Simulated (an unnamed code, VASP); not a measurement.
# One calculation of InSe2, two programs

File INCAR:

```
PREC = Accurate
ENCUT = 500
EDIFF = 1E-6
ISMEAR = 0
SIGMA = 0.15
LREAL = F
LASPH = T
NELM = 120
ALGO = Normal
ISIF = 2
LWAVE = F
LCHARG = F
GGA = PE
NBANDS = 34
GGA_COMPAT = F
```

The input KPOINTS:

```
Automatic mesh
0
Gamma
  12 12 6
```

The input POSCAR:

```
InSe2
1.0
    4.0401835333      0.0000000000      0.0000000000
    0.0000000000      4.0401835333      0.0000000000
    0.0000000000      0.0000000000      8.4318630339
In Se
2 4
Direct
    0.0000000000      0.5000000000      0.7035891433
    0.5000000000      0.0000000000      0.2964108567
    0.0000000000      0.5000000000      0.3657763741
    0.5000000000      0.0000000000      0.6342236259
    0.0000000000      0.0000000000      0.0000000000
    0.5000000000      0.5000000000      0.0000000000
```

Input for the unnamed code:

```yaml
crystal:
  lattice:
    - [4.0401835333, 0.0, 0.0]
    - [0.0, 4.0401835333, 0.0]
    - [0.0, 0.0, 8.4318630339]
  atoms:
    - { symbol: In, position: [0.0, 0.5, 0.7035891433] }
    - { symbol: In, position: [0.5, 0.0, 0.2964108567] }
    - { symbol: Se, position: [0.0, 0.5, 0.3657763741] }
    - { symbol: Se, position: [0.5, 0.0, 0.6342236259] }
    - { symbol: Se, position: [0.0, 0.0, 0.0] }
    - { symbol: Se, position: [0.5, 0.5, 0.0] }
basis:
  ecutwfc: 420
kpoints:
  mp_grid: { grid: [12, 12, 6] }
hamiltonian:
  xc: pbe
  pseudopotentials: { kind: paw, paw: { folder: soft_1 } }
scf:
  occupations: { method: gaussian, width: 0.15 }
output:
  forces: true
  stress: true
  eigenvalues: true
```

Alike in both runs: task single point; functional PBE; k mesh 12 × 12 × 6; occupations gaussian, width 0.15 eV; no spin polarisation.

|  | VASP | unnamed code |
| --- | --- | --- |
| version | VASP 6.6.1 | unnamed code |
| potentials or method | VASP PAW PBE potentials, release 64 (In_d, Se) | scalar-relativistic, plane waves, PAW |
| plane-wave cutoff (eV) | 500 | 420 |
| valence electrons in the cell | 50 | 90 |

VASP gave:

```
gap on the k mesh at the Fermi level (eV)                     : none
pressure (GPa)                                                : 0.8
traceless stress, the component that is largest in VASP (GPa) : 5.32
rms of the force components (eV/Å)                            : 0.121
```

Task: Which values does the unnamed code return?

Result: gap on the k mesh at the Fermi level (eV): none; pressure (GPa): 0.8; traceless stress, the component that is largest in VASP (GPa): 5.30; rms of the force components (eV/Å): 0.122.

Atom by atom the forces differ by 0.001 eV/Å (rms over components). A gap of «none» marks a metal or a gap that the smearing closes. VASP's potentials hold 50 valence electrons a cell and the unnamed code's 90, so a difference there can come from the potentials and not from the codes.

How long it took:

- unnamed code: 6.8 s of wall time on 4 threads of an Intel Xeon 6975P-C (Granite Rapids), started by `dft run input.yaml --threads 4 --pin off --max-ram 8192MiB --backend cpu --events-out ev --progress --plain --runs-dir out`.

Each time is that of a single run on a shared host, so it is rough. A run may also have computed things that aren't shown. The unnamed code was a development build. These times show the scale of the cost.
